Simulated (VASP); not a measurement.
A run of VASP 6.6.1 is set up as follows.

File INCAR:

```
PREC = Accurate ; ENCUT = 500
EDIFF = 1E-6 ; ISMEAR = 0
SIGMA = 0.1 ; LREAL = False
LASPH = True ; NELM = 120
ALGO = Normal ; ISIF = 2
LWAVE = False ; LCHARG = False
GGA = PS ; NBANDS = 12
GGA_COMPAT = False
```

KPOINTS

```
regular mesh
0
Gamma
  14 14 14
```

POSCAR

```
Zr
1.0
   -1.8100000000      1.8100000000      1.8100000000
    1.8100000000     -1.8100000000      1.8100000000
    1.8100000000      1.8100000000     -1.8100000000
Zr
1
Direct
    0.0248618785      0.0000000000      0.0248618785
```

Potentials or basis: VASP PAW PBE potentials, release 64 (Zr_sv).

Command:

```bash
$ cat potpaw_PBE.64/Zr_sv/POTCAR > POTCAR
$ mpirun -np 1 vasp_std > vasp.out
```

Estimate the pressure.

-6.8 GPa.

Predict the band gap on the k mesh.

zero (band 6 reaches 9.48 eV, above the bottom of band 7 at 7.76 eV).

Caveat: the cell differs from its parent crystal (one atom moved); the PAW data sets were made with another functional, which shifts forces and pressure a little.

Time and hardware: the PBEsol single point behind this took 14 s of wall time on one MPI rank of Intel Xeon Platinum 8488C (Sapphire Rapids). The host was shared with other jobs.
